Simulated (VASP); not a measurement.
# S (R-3m) in VASP: relaxation of cell and atoms with PBE

Aim: the relaxation of cell and atoms of S with PBE.

Program: VASP 6.6.1. These are calculated values, not measurements. Logs are shortened: lines on timing, memory, paths and dates and some standing lists are left out, and cuts for length are marked.

### 1 The cell of the first run

It takes space group R-3m (No. 166, trigonal). Conventional cell: a = 2.931 Å, b = 2.931 Å, c = 4.705 Å, α = 90.00°, β = 90.00°, γ = 120.00°. S (site symmetry -3m) has 12 S at 2.31 to 2.93 Å within 3.0 Å.

### 2 Relaxation of cell and atoms, PBE, target pressure 58 GPa, at which the enthalpy is minimised

File INCAR:

```
SYSTEM = S
PREC = Accurate ; ENCUT = 600
EDIFF = 1E-6 ; ISMEAR = -1
SIGMA = 0.08 ; LREAL = .False.
LASPH = .True. ; NELM = 60
ALGO = Normal ; ISIF = 3
LWAVE = .False. ; LCHARG = .False.
GGA = PE ; IBRION = 2
NSW = 32 ; EDIFFG = -0.005
PSTRESS = 580.0
```

File KPOINTS:

```
Automatic mesh
0
Gamma
  14 14 14
  0 0 0
```

File POSCAR:

```
S
1.0
    1.4657437804     -0.8462475662      3.1363347843
    0.0000000000      1.6924951324      3.1363347843
   -1.4657437804     -0.8462475662      3.1363347843
S
2
Direct
    0.2499999030      0.2499999030      0.2499999030
   -0.2499999030     -0.2499999030     -0.2499999030
```

Potentials or basis: VASP PAW PBE potentials, release 64 (S).

Started as:

```bash
cat potpaw_PBE.64/S/POTCAR > POTCAR
mpirun -np 1 vasp_std > vasp.out
```

OUTCAR:

```text
SYSTEM = S
   PREC = Accurate
   ENCUT = 600
   EDIFF = 1E-6
   ISMEAR = -1
   LREAL = .False.
   LASPH = .True.
   NELM = 60
   ISIF = 3
   GGA = PE
   IBRION = 2
   NSW = 32
   EDIFFG = -0.005
   PSTRESS = 580.0

 ion  position               nearest neighbor table
   1  0.250  0.250  0.250-   2 2.31   2 2.31   2 2.31   2 2.31   2 2.31   2 2.31
   2  0.750  0.750  0.750-   1 2.31   1 2.31   1 2.31   1 2.31   1 2.31   1 2.31

  LATTYP: Found a trigonal (rhomboedric) cell.
 ALAT       =     3.5638652686
 COS(alpha) =     0.6616987821

  Lattice vectors:

 A1 = (   1.4657437804,  -0.8462475662,   3.1363347843)
 A2 = (   0.0000000000,   1.6924951324,   3.1363347843)
 A3 = (  -1.4657437804,  -0.8462475662,   3.1363347843)

Analysis of symmetry for initial positions (statically):
=====================================================================
 Subroutine PRICEL returns following result:

  LATTYP: Found a trigonal (rhomboedric) cell.
 ALAT       =     2.3073107762
 COS(alpha) =     0.1928877724

  Lattice vectors:

 A1 = (  -1.4657437804,  -0.8462475662,  -1.5681655668)
 A2 = (   0.0000000000,   1.6924951324,  -1.5681655668)
 A3 = (   1.4657437804,  -0.8462475662,  -1.5681692175)

   2 primitive cells build up your supercell.

 Routine SETGRP: Setting up the symmetry group for a
 trigonal (rhombohedral) supercell.

 Subroutine GETGRP returns: Found 12 space group operations
 (whereof 12 operations were pure point group operations)
 out of a pool of 12 trial point group operations.

The static configuration has the point symmetry D_3d.

Analysis of symmetry for dynamics (positions and initial velocities):
=====================================================================
 Subroutine PRICEL returns following result:

  LATTYP: Found a trigonal (rhomboedric) cell.
 ALAT       =     2.3073107762
 COS(alpha) =     0.1928877724

  Lattice vectors:

 A1 = (  -1.4657437804,  -0.8462475662,  -1.5681655668)
 A2 = (   0.0000000000,   1.6924951324,  -1.5681655668)
 A3 = (   1.4657437804,  -0.8462475662,  -1.5681692175)

   2 primitive cells build up your supercell.

 Routine SETGRP: Setting up the symmetry group for a
 trigonal (rhombohedral) supercell.

 Subroutine GETGRP returns: Found 12 space group operations
 (whereof 12 operations were pure point group operations)
 out of a pool of 12 trial point group operations.

The dynamic configuration has the point symmetry D_3d.

 Subroutine INISYM returns: Found 12 space group operations
 (whereof 12 operations are pure point group operations),
 and found     2 'primitive' translations

----------------------------------------------------------------------------------------

                                     Primitive cell

  volume of cell :      11.6708

  direct lattice vectors                    reciprocal lattice vectors
    -1.465743780 -0.846247566 -1.568165567    -0.341124005 -0.196947730 -0.212562424
     0.000000000  1.692495132 -1.568165567    -0.000000265  0.393895919 -0.212562424
     1.465743780 -0.846247566 -1.568169217     0.341123475 -0.196947730 -0.212562424

  length of vectors
     2.307310776  2.307310776  2.307313257     0.447589968  0.447589968  0.447589564

  position of ions in fractional coordinates (direct lattice)
     0.500000000  0.500000000  0.500000000

  ion indices of the primitive-cell ions
   primitive index   ion index
                 1           1

----------------------------------------------------------------------------------------

 KPOINTS: Automatic mesh

Automatic generation of k-mesh.
 Grid dimensions read from file:
 generate k-points for:   14   14   14

 Generating k-lattice:

  Cartesian coordinates                     Fractional coordinates (reciprocal lattice)
     0.024365981 -0.014067706  0.007591512     0.071428571  0.000000000  0.000000000
     0.000000000  0.028135412  0.007591512     0.000000000  0.071428571  0.000000000
    -0.024365981 -0.014067706  0.007591512     0.000000000  0.000000000  0.071428571

  Length of vectors
     0.029141593  0.029141593  0.029141593

  Shift w.r.t. Gamma in fractional coordinates (k-lattice)
     0.000000000  0.000000000  0.000000000

 Subroutine IBZKPT returns following result:
 ===========================================

 Found    288 irreducible k-points:

 Following reciprocal coordinates:
            Coordinates               Weight
  0.000000  0.000000  0.000000      1.000000
  0.071429 -0.000000  0.000000      6.000000
  0.142857  0.000000 -0.000000      6.000000
  0.214286 -0.000000 -0.000000      6.000000
  0.285714  0.000000 -0.000000      6.000000
  0.357143 -0.000000 -0.000000      6.000000
[... 16 lines left out ...]
  0.214286  0.142857 -0.000000     12.000000
  0.285714  0.142857  0.000000     12.000000
 [... further k-points ...]
   k-points           NKPTS =    288   k-points in BZ     NKDIM =    288   number of bands    NBANDS=     10
   number of dos      NEDOS =    301   number of ions     NIONS =      2
   total plane-waves  NPLWV =  21952
   dimension x,y,z NGX =    28 NGY =   28 NGZ =   28
   dimension x,y,z NGXF=    56 NGYF=   56 NGZF=   56
   ions per type =               2
   NGX,Y,Z   is equivalent  to a cutoff of  13.06, 13.06, 13.06 a.u.
   NGXF,Y,Z  is equivalent  to a cutoff of  26.12, 26.12, 26.12 a.u.
 SYSTEM =  S
   PREC   = accura    normal or accurate (medium, high low for compatibility)
   ISTART =      0    job   : 0-new  1-cont  2-samecut
   ICHARG =      2    charge: 1-file 2-atom 10-const
   ISPIN  =      1    spin polarized calculation?
   LNONCOLLINEAR =      F non collinear calculations
   LSORBIT =      F    spin-orbit coupling
   LASPH  =      T    aspherical Exc in radial PAW
   ENCUT  =  600.0 eV  44.10 Ry    6.64 a.u.   7.12  7.12  7.12*2*pi/ulx,y,z
   NELM   =     60;   NELMIN=  2; NELMDL= -5     # of ELM steps
   EDIFF  = 0.1E-05   stopping-criterion for ELM
   LREAL  =      F    real-space projection
   EDIFFG = -.5E-02   stopping-criterion for IOM
   NSW    =     32    number of steps for IOM
   IBRION =      2    ionic relax: 0-MD 1-quasi-New 2-CG
   NFREE  =      1    steps in history (QN), initial steepest desc. (CG)
   ISIF   =      3    stress and relaxation
   ISYM   =      2    0-nonsym 1-usesym 2-fastsym
   POTIM  = 0.5000    time-step for ionic-motion
   TEBEG  =    0.0;   TEEND  =   0.0 temperature during run
   PSTRESS=  580.0 pullay stress
   NELECT =      12.0000    total number of electrons
   NUPDOWN=      -1.0000    fix difference up-down
   EMIN   =  10.00;   EMAX   =-10.00  energy-range for DOS
   EFERMI =   0.00;   METHOD = LEGACY
   ISMEAR =    -1;   SIGMA  =   0.08  broadening in eV -4-tet -1-fermi 0-gaus
   EFERMI_NEDOS =   21; number of points for ismear=-14 and -15
   IALGO  =     38    algorithm
   IMIX   =      4    mixing-type and parameters
     AMIX     =   0.40;   BMIX     =  1.00
     AMIX_MAG =   1.60;   BMIX_MAG =  1.00
  volume/ion in A,a.u.               =      11.67        78.76
  Fermi-wavevector in a.u.,A,eV,Ry     =   1.311472  2.478322 23.401443  1.719958
  Thomas-Fermi vector in A             =   2.441931
   LORBIT       =      0    0 simple, 1 ext, 2 COOP (PROOUT), +10 PAW based schemes
   GGA     = PE    functional components
   LHFCALC =     F    Hartree Fock is set to
   AEXX    =    0.0000 exact exchange contribution
   IVDW    =     0    specifies the selected vdW correction
   LEPSILON=     F    determine dielectric tensor
   LRPA    =     F    only Hartree local field effects (RPA)
 conjugate gradient relaxation of ions
 non-spin polarized calculation
  energy-cutoff  :      600.00
  volume of cell :       23.34
 maximum number of plane-waves:       798
   NGX = 15   NGY = 15   NGZ = 15

--------------------------------------- Ionic step        1  -------------------------------------------

 number of electron      11.9999998 magnetization

 Free energy of the ion-electron system (eV)
  ---------------------------------------------------
  ext. energy  EPLUGINS =         0.00000000
  ---------------------------------------------------
  free energy    TOTEN  =        -5.48385538 eV

  energy without entropy =       -5.46990775  energy(sigma->0) =       -5.47688156

------------------------ aborting loop because EDIFF is reached ----------------------------------------

  FORCE on cell =-STRESS in cart. coord.  units (eV):
  Direction    XX          YY          ZZ          XY          YZ          ZX
  --------------------------------------------------------------------------------------
  -------------------------------------------------------------------------------------
  Total        8.3701145      8.3701145      8.3716862      0.0000000      0.0000000      0.0000000
  in kB      574.5301477    574.5301478    574.6380337      0.0000000      0.0000000      0.0000000
  external PRESSURE =      -5.4338903 kB  Pullay stress =     580.0000000 kB

 VOLUME and BASIS-vectors are now :
 -----------------------------------------------------------------------------
  energy-cutoff  :      600.00
  volume of cell :       23.34
      direct lattice vectors                 reciprocal lattice vectors
     1.465743780 -0.846247566  3.136334784     0.341123740 -0.196947883  0.106281171
     0.000000000  1.692495132  3.136334784     0.000000000  0.393895766  0.106281171
    -1.465743780 -0.846247566  3.136334784    -0.341123740 -0.196947883  0.106281171
[... 160 lines left out ...]
  FREE ENERGIE OF THE ION-ELECTRON SYSTEM (eV)
  ---------------------------------------------------
  free  energy   TOTEN  =        -5.4636912018 eV

  energy  without entropy=       -5.4498550341  energy(sigma->0) =       -5.45677312

  enthalpy is  TOTEN    =         2.9658640531 eV   P V=        8.4295552549

--------------------------------------- Ionic step        6  -------------------------------------------

 number of electron      11.9999998 magnetization

 Free energy of the ion-electron system (eV)
  ---------------------------------------------------
  ext. energy  EPLUGINS =         0.00000000
  ---------------------------------------------------
  free energy    TOTEN  =        -5.46494811 eV

  energy without entropy =       -5.45107824  energy(sigma->0) =       -5.45801317

 E-fermi :  13.2945     XC(G=0): -12.5262

 val. band max:       13.2933396620   @ k =   0.2857   0.2857   0.2857
 cond. band min:      13.2950427653   @ k =  -0.4286   0.4286   0.4286
 fundamental gap:      0.0017031033
 Fermi energy:        13.2945303338

 k-point     1 :       0.0000    0.0000    0.0000
  band No.  band energies     occupation
      1      -8.1237      2.00000
      2       4.6786      2.00000
      3       5.2740      2.00000
      4      10.3103      2.00000
      5      10.3103      2.00000
      6      15.8069      0.00000
      7      15.8069      0.00000
      8      16.8513      0.00000
      9      17.9156      0.00000
     10      19.2299      0.00000

 k-point     2 :       0.0714   -0.0000    0.0000
  band No.  band energies     occupation
      1      -8.0111      2.00000
      2       4.3748      2.00000
      3       5.5937      2.00000
      4       9.8022      2.00000
      5      10.2344      2.00000
      6      15.2665      0.00000
      7      15.3582      0.00000
      8      16.9456      0.00000
      9      17.3478      0.00000
     10      19.0592      0.00000
[... 274 lines left out ...]
 k-point    24 :       0.2857    0.1429    0.0000
  band No.  band energies     occupation
      1      -6.6032      2.00000
      2       2.0973      2.00000
      3       5.6154      2.00000
      4       8.3307      2.00000
      5       9.2893      2.00000
      6      11.2816      2.00000
      7      14.0749      0.00012
      8      16.3627      0.00000
      9      17.9852      0.00000
     10      20.4235      0.00000

 [... further k-points ...]

------------------------ aborting loop because EDIFF is reached ----------------------------------------

  FORCE on cell =-STRESS in cart. coord.  units (eV):
  Direction    XX          YY          ZZ          XY          YZ          ZX
  --------------------------------------------------------------------------------------
  -------------------------------------------------------------------------------------
  Total        8.4315528      8.4315528      8.4287784      0.0000000     -0.0000000      0.0000000
  in kB      580.0513741    580.0513742    579.8605108      0.0000000     -0.0000000      0.0000000
  external PRESSURE =      -0.0122470 kB  Pullay stress =     580.0000000 kB

 VOLUME and BASIS-vectors are now :
 -----------------------------------------------------------------------------
  energy-cutoff  :      600.00
  volume of cell :       23.29
      direct lattice vectors                 reciprocal lattice vectors
     1.464003227 -0.845242657  3.136728973     0.341529302 -0.197182034  0.106267815
     0.000000000  1.690485315  3.136728973     0.000000000  0.394364069  0.106267815
    -1.464003227 -0.845242657  3.136728973    -0.341529302 -0.197182034  0.106267815

 POSITION                                       TOTAL-FORCE (eV/Angst)
 -----------------------------------------------------------------------------------
      0.00000     -0.00000      2.35255         0.000000      0.000000     -0.000000
      0.00000      0.00000      7.05764         0.000000      0.000000      0.000000
 -----------------------------------------------------------------------------------
    total drift:                                0.000000     -0.000000      0.000000

  FREE ENERGIE OF THE ION-ELECTRON SYSTEM (eV)
  ---------------------------------------------------
  free  energy   TOTEN  =        -5.4649481068 eV

  energy  without entropy=       -5.4510782419  energy(sigma->0) =       -5.45801317

  enthalpy is  TOTEN    =         2.9658579282 eV   P V=        8.4308060351

 reached required accuracy - stopping structural energy minimisation
```

Wall time 83 s (1 thread of Intel Xeon 6975P-C (Granite Rapids), shared host); peak memory 0.2 GiB.

Results:

```yaml
Free_energy: -5.4649 eV
Relaxed_volume: 11.64 Å³/atom
Relaxed_cell: a = 3.563 Å, b = 3.563 Å, c = 3.563 Å, α = 48.52°, β = 48.52°, γ = 48.52°
Space_group_after_relaxing_to_0.1_Å: R-3m (No. 166)
Energy_change_on_relaxing_the_run_minimises_the_enthalpy: +9.5 meV/atom
Ionic_steps: 6
Pressure_after_relaxing: 58.0 GPa
Band_gap_on_the_k_mesh: zero (bands 6 and 7 overlap by 6.11 eV)
```

Step by step:
```csv
step,energy change (eV),largest force (eV/Å),pressure (GPa),volume (Å³)
1,0.0000,0.0000,57.46,23.34
2,0.0485,0.0000,59.02,23.21
3,0.0168,0.0000,58.00,23.29
4,0.0176,0.0000,57.96,23.29
5,0.0202,0.0000,58.00,23.29
6,0.0189,0.0000,58.00,23.29
```

Final structure:
```xyz
2
Lattice="1.4640 -0.8452 3.1367 0.0000 1.6905 3.1367 -1.4640 -0.8452 3.1367" Properties=species:S:1:pos:R:3 pbc="T T T"
S     0.0000    0.0000    2.3525
S     0.0000    0.0000    7.0576
```

Levels at points of the mesh, in eV from the Fermi level:
| k point | band 2 | band 3 | band 4 | band 5 | band 6 | band 7 | band 8 | band 9 | band 10 |
| --- | --- | --- | --- | --- | --- | --- | --- | --- | --- |
| (0.00, 0.00, 0.00) | -8.62 | -8.02 | -2.98 | -2.98 | 2.51 | 2.51 | 3.56 | 4.62 | 5.94 |
| (0.50, 0.00, 0.00) | -16.11 | -5.92 | -5.92 | -3.22 | -3.22 | -1.93 | -1.93 | 6.82 | 6.82 |
| (0.50, 0.50, 0.00) | -11.98 | -11.88 | -9.75 | -6.38 | 0.38 | 4.13 | 5.26 | 5.30 | 8.28 |
| (0.50, 0.50, 0.50) | -17.99 | -1.76 | -1.76 | -1.76 | -1.76 | 1.60 | 1.60 | 8.34 | 8.34 |

Caveat: the cell is relaxed towards a set pressure, so the run minimises the enthalpy, not the energy.
